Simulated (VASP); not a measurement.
# MgC2 (P6/mmm) in VASP: relaxation of cell and atoms with PBE

Aim: the relaxation of cell and atoms of MgC2 with PBE.

All numbers are computed with VASP 6.6.1; they aren't measurements. Logs are shortened: lines on timing, memory, paths and dates and some standing lists are left out, and cuts for length are marked.

### Step 1. The cell of the first run

It takes space group P6/mmm (No. 191, hexagonal). The conventional cell has a = 5.520 Å, b = 5.520 Å, c = 5.272 Å, α = 90.00°, β = 90.00°, γ = 120.00°. Mg (site symmetry 6/mmm) has 2 C at 2.02 Å within 2.7 Å. C (site symmetry 6mm) has 1 C at 1.24 Å within 1.7 Å.

The cell was generated, and may not be a known phase.

### Step 2. Relaxation of cell and atoms, PBE

The input, INCAR:

```
PREC = Accurate
ENCUT = 840
EDIFF = 1E-7
ISMEAR = 0
SIGMA = 0.02
LREAL = F
LASPH = T
NELM = 120
ALGO = Normal
ISIF = 3
LWAVE = F
LCHARG = F
GGA = PE
IBRION = 2
NSW = 100
EDIFFG = -0.01
GGA_COMPAT = F
NELMIN = 4
```

The input, KPOINTS:

```
regular mesh
0
Gamma
  6 6 4
```

The input, POSCAR:

```
MgC2
1.0
    5.5195436671      0.0000000000      0.0000000000
   -2.7597718336      4.7800650330      0.0000000000
    0.0000000000      0.0000000000      5.2724676037
Mg C
1 2
Direct
    0.0000000000      0.0000000000      0.5000000000
    0.0000000000      0.0000000000      0.1175772180
    0.0000000000      0.0000000000      0.8824227820
```

Potentials or basis: VASP PAW PBE potentials, release 64 (Mg_sv, C).

Launch:

```console
$ cat potpaw_PBE.64/Mg_sv/POTCAR potpaw_PBE.64/C/POTCAR > POTCAR
$ mpirun -np 1 vasp_std > vasp.out
```

OUTCAR:

```text
PREC = Accurate
   ENCUT = 840
   EDIFF = 1E-7
   ISMEAR = 0
   LREAL = F
   LASPH = T
   NELM = 120
   ISIF = 3
   GGA = PE
   IBRION = 2
   NSW = 100
   EDIFFG = -0.01
   NELMIN = 4

 ion  position               nearest neighbor table
   1  0.000  0.000  0.500-   2 2.02   3 2.02
   2  0.000  0.000  0.118-   3 1.24   1 2.02
   3  0.000  0.000  0.882-   2 1.24   1 2.02

  LATTYP: Found a hexagonal cell.
 ALAT       =     5.5195436671
 C/A-ratio  =     0.9552361430

  Lattice vectors:

 A1 = (   5.5195436671,   0.0000000000,   0.0000000000)
 A2 = (  -2.7597718336,   4.7800650330,   0.0000000000)
 A3 = (   0.0000000000,   0.0000000000,   5.2724676037)

Analysis of symmetry for initial positions (statically):
=====================================================================
 Subroutine PRICEL returns:
 Original cell was already a primitive cell.

 Routine SETGRP: Setting up the symmetry group for a
 hexagonal supercell.

 Subroutine GETGRP returns: Found 24 space group operations
 (whereof 24 operations were pure point group operations)
 out of a pool of 24 trial point group operations.

The static configuration has the point symmetry D_6h.

Analysis of symmetry for dynamics (positions and initial velocities):
=====================================================================
 Subroutine PRICEL returns:
 Original cell was already a primitive cell.

 Routine SETGRP: Setting up the symmetry group for a
 hexagonal supercell.

 Subroutine GETGRP returns: Found 24 space group operations
 (whereof 24 operations were pure point group operations)
 out of a pool of 24 trial point group operations.

The dynamic configuration has the point symmetry D_6h.

 Subroutine INISYM returns: Found 24 space group operations
 (whereof 24 operations are pure point group operations),
 and found     1 'primitive' translations

----------------------------------------------------------------------------------------

                                     Primitive cell

  volume of cell :     139.1076

  direct lattice vectors                    reciprocal lattice vectors
     5.519543667  0.000000000  0.000000000     0.181174398  0.104601087  0.000000000
    -2.759771834  4.780065033  0.000000000     0.000000000  0.209202175  0.000000000
     0.000000000  0.000000000  5.272467604     0.000000000  0.000000000  0.189664513

  length of vectors
     5.519543667  5.519543667  5.272467604     0.209202175  0.209202175  0.189664513

  position of ions in fractional coordinates (direct lattice)
     0.000000000  0.000000000  0.500000000
     0.000000000  0.000000000  0.117577218
     0.000000000  0.000000000  0.882422782

  ion indices of the primitive-cell ions
   primitive index   ion index
                 1           1
                 2           2
                 3           3

----------------------------------------------------------------------------------------

 KPOINTS: regular mesh

Automatic generation of k-mesh.
 Grid dimensions read from file:
 generate k-points for:    6    6    4

 Generating k-lattice:

  Cartesian coordinates                     Fractional coordinates (reciprocal lattice)
     0.030195733  0.017433515  0.000000000     0.166666667  0.000000000  0.000000000
     0.000000000  0.034867029  0.000000000     0.000000000  0.166666667  0.000000000
     0.000000000  0.000000000  0.047416128     0.000000000  0.000000000  0.250000000

  Length of vectors
     0.034867029  0.034867029  0.047416128

  Shift w.r.t. Gamma in fractional coordinates (k-lattice)
     0.000000000  0.000000000  0.000000000

 Subroutine IBZKPT returns following result:
 ===========================================

 Found     21 irreducible k-points:

 Following reciprocal coordinates:
            Coordinates               Weight
  0.000000  0.000000  0.000000      1.000000
  0.166667  0.000000  0.000000      6.000000
  0.333333  0.000000  0.000000      6.000000
  0.500000  0.000000  0.000000      3.000000
  0.166667  0.166667  0.000000      6.000000
  0.333333  0.166667  0.000000     12.000000
[... 13 lines left out ...]
  0.333333  0.166667  0.500000     12.000000
  0.333333  0.333333  0.500000      2.000000
   k-points           NKPTS =     21   k-points in BZ     NKDIM =     21   number of bands    NBANDS=     13
   number of dos      NEDOS =    301   number of ions     NIONS =      3
   total plane-waves  NPLWV = 145800
   dimension x,y,z NGX =    54 NGY =   54 NGZ =   50
   dimension x,y,z NGXF=   108 NGYF=  108 NGZF=  100
   ions per type =               1   2
   NGX,Y,Z   is equivalent  to a cutoff of  16.26, 16.26, 15.77 a.u.
   NGXF,Y,Z  is equivalent  to a cutoff of  32.53, 32.53, 31.53 a.u.
 SYSTEM =  unknown system
   PREC   = accura    normal or accurate (medium, high low for compatibility)
   ISTART =      0    job   : 0-new  1-cont  2-samecut
   ICHARG =      2    charge: 1-file 2-atom 10-const
   ISPIN  =      1    spin polarized calculation?
   LNONCOLLINEAR =      F non collinear calculations
   LSORBIT =      F    spin-orbit coupling
   LASPH  =      T    aspherical Exc in radial PAW
   ENCUT  =  840.0 eV  61.74 Ry    7.86 a.u.  13.04 13.04 12.46*2*pi/ulx,y,z
   NELM   =    120;   NELMIN=  4; NELMDL= -5     # of ELM steps
   EDIFF  = 0.1E-06   stopping-criterion for ELM
   LREAL  =      F    real-space projection
   EDIFFG = -.1E-01   stopping-criterion for IOM
   NSW    =    100    number of steps for IOM
   IBRION =      2    ionic relax: 0-MD 1-quasi-New 2-CG
   NFREE  =      1    steps in history (QN), initial steepest desc. (CG)
   ISIF   =      3    stress and relaxation
   ISYM   =      2    0-nonsym 1-usesym 2-fastsym
   POTIM  = 0.5000    time-step for ionic-motion
   TEBEG  =    0.0;   TEEND  =   0.0 temperature during run
   PSTRESS=    0.0 pullay stress
   NELECT =      18.0000    total number of electrons
   NUPDOWN=      -1.0000    fix difference up-down
   EMIN   =  10.00;   EMAX   =-10.00  energy-range for DOS
   EFERMI =   0.00;   METHOD = LEGACY
   ISMEAR =     0;   SIGMA  =   0.02  broadening in eV -4-tet -1-fermi 0-gaus
   EFERMI_NEDOS =   21; number of points for ismear=-14 and -15
   IALGO  =     38    algorithm
   IMIX   =      4    mixing-type and parameters
     AMIX     =   0.40;   BMIX     =  1.00
     AMIX_MAG =   1.60;   BMIX_MAG =  1.00
  volume/ion in A,a.u.               =      46.37       312.91
  Fermi-wavevector in a.u.,A,eV,Ry     =   0.828035  1.564759  9.328725  0.685642
  Thomas-Fermi vector in A             =   1.940342
   LORBIT       =      0    0 simple, 1 ext, 2 COOP (PROOUT), +10 PAW based schemes
   GGA     = PE    functional components
   LHFCALC =     F    Hartree Fock is set to
   AEXX    =    0.0000 exact exchange contribution
   IVDW    =     0    specifies the selected vdW correction
   LEPSILON=     F    determine dielectric tensor
   LRPA    =     F    only Hartree local field effects (RPA)
 conjugate gradient relaxation of ions
 non-spin polarized calculation
 Gauss-broadening in eV      SIGMA  =   0.02
  energy-cutoff  :      840.00
  volume of cell :      139.11
 maximum number of plane-waves:      7725
 NGX is ok and might be reduce to    54

--------------------------------------- Ionic step        1  -------------------------------------------

 number of electron      17.9999994 magnetization

 Free energy of the ion-electron system (eV)
  ---------------------------------------------------
  ext. energy  EPLUGINS =         0.00000000
  ---------------------------------------------------
  free energy    TOTEN  =       -16.90114308 eV

  energy without entropy =      -16.90114308  energy(sigma->0) =      -16.90114308

------------------------ aborting loop because EDIFF is reached ----------------------------------------

  FORCE on cell =-STRESS in cart. coord.  units (eV):
  Direction    XX          YY          ZZ          XY          YZ          ZX
  --------------------------------------------------------------------------------------
  -------------------------------------------------------------------------------------
  Total        0.1811661      0.1811661     -0.0081250     -0.0000000     -0.0000000      0.0000000
  in kB        2.0865872      2.0865872     -0.0935806     -0.0000000     -0.0000000      0.0000000
  external PRESSURE =       1.3598646 kB  Pullay stress =       0.0000000 kB
[... 92 lines left out ...]
  FREE ENERGIE OF THE ION-ELECTRON SYSTEM (eV)
  ---------------------------------------------------
  free  energy   TOTEN  =       -16.9014487239 eV

  energy  without entropy=      -16.9014487239  energy(sigma->0) =      -16.90144872

[... ionic steps 4 to 17 ...]

--------------------------------------- Ionic step       18  -------------------------------------------

 number of electron      18.0000003 magnetization

------------------------ aborting loop because EDIFF is reached ----------------------------------------

  FORCE on cell =-STRESS in cart. coord.  units (eV):
  Direction    XX          YY          ZZ          XY          YZ          ZX
  --------------------------------------------------------------------------------------
  -------------------------------------------------------------------------------------
  Total       -0.0168482     -0.0168482      0.0494802      0.0000000      0.0000000      0.0000000
  in kB       -0.1625461     -0.1625461      0.4773685      0.0000000      0.0000000      0.0000000
  external PRESSURE =       0.0507587 kB  Pullay stress =       0.0000000 kB
[... 59 lines left out ...]
  energy  without entropy=      -16.9138250626  energy(sigma->0) =      -16.91382506

--------------------------------------- Ionic step       20  -------------------------------------------

 number of electron      18.0000003 magnetization

 Free energy of the ion-electron system (eV)
  ---------------------------------------------------
  ext. energy  EPLUGINS =         0.00000000
  ---------------------------------------------------
  free energy    TOTEN  =       -16.91383026 eV

  energy without entropy =      -16.91383026  energy(sigma->0) =      -16.91383026

 E-fermi :  -4.0249     XC(G=0):  -4.0493

 val. band max:       -4.3307076949   @ k =   0.0000   0.0000   0.5000
 cond. band min:      -0.5827689131   @ k =   0.5000   0.0000   0.5000
 fundamental gap:      3.7479387818
 Fermi energy:        -4.0248889135

 k-point     1 :       0.0000    0.0000    0.0000
  band No.  band energies     occupation
      1     -78.4105      2.00000
      2     -45.2693      2.00000
      3     -45.2693      2.00000
      4     -44.9856      2.00000
      5     -15.2546      2.00000
      6      -7.4775      2.00000
      7      -6.2596      2.00000
      8      -4.4495      2.00000
      9      -4.4495      2.00000
     10      -0.0818      0.00000
     11       1.9080      0.00000
     12       1.9080      0.00000
     13       2.7601      0.00000
[... 348 lines left out ...]
  FREE ENERGIE OF THE ION-ELECTRON SYSTEM (eV)
  ---------------------------------------------------
  free  energy   TOTEN  =       -16.9138302613 eV

  energy  without entropy=      -16.9138302613  energy(sigma->0) =      -16.91383026

 reached required accuracy - stopping structural energy minimisation
```

Run time: 19 min. Hardware: 1 thread of Intel Xeon Platinum 8375C at 2.90GHz (Ice Lake), shared host; peak memory 0.42 GiB.

Results:

```
Free energy                           : -16.9138 eV
Relaxed volume                        : 55.37 Å³/atom
Relaxed cell                          : a = 6.031 Å, b = 6.031 Å, c = 5.274 Å, α = 90.00°, β = 90.00°, γ = 120.00°
Space group after relaxing (to 0.1 Å) : P6/mmm (No. 191)
Energy gained by relaxing             : 4.2 meV/atom
Ionic steps                           : 20
Pressure after relaxing               : 0.0 GPa
Band gap on the k mesh                : 3.75 eV (least direct gap 3.77 eV)
```

Forces on the atoms (eV/Å):
```
Mg   0.000  0.000  0.000
C    0.000  0.000 -0.003
C    0.000  0.000  0.003
```

The path:
```csv
step,energy change (eV),largest force (eV/Å),pressure (GPa),volume (Å³)
1,0.0000,0.0632,0.14,139.11
2,0.0002,0.4777,-0.04,139.90
3,-0.0003,0.1697,0.06,139.45
4,-0.0006,0.1636,0.08,139.64
5,-0.0014,0.1456,0.13,140.24
6,-0.0026,0.1092,0.24,141.43
7,-0.0031,0.0364,0.46,143.81
8,-0.0034,0.0490,0.45,144.13
9,-0.0042,0.0870,0.42,145.06
10,-0.0055,0.1621,0.38,146.94
11,-0.0074,0.3118,0.30,150.75
12,-0.0084,0.6063,0.14,158.50
13,-0.0102,0.3730,0.17,160.39
14,-0.0116,0.0642,0.23,163.89
15,-0.0122,0.0059,0.15,164.61
16,-0.0126,0.1051,-0.01,166.01
17,-0.0126,0.0983,0.00,165.93
18,-0.0127,0.0126,0.01,166.07
19,-0.0127,0.0033,0.01,166.10
20,-0.0127,0.0025,0.00,166.11
```

Final structure:
```xyz
3
Lattice="6.0305 0.0000 0.0000 -3.0153 5.2226 0.0000 0.0000 0.0000 5.2743" Properties=species:S:1:pos:R:3 pbc="T T T"
Mg    0.0000    0.0000    2.6371
C     0.0000    0.0000    0.6203
C     3.0153    5.2226    4.6539
```

Caveat: the volume moved by over 15 % at a fixed basis, so the end points are rough. A k mesh can miss the band edges.
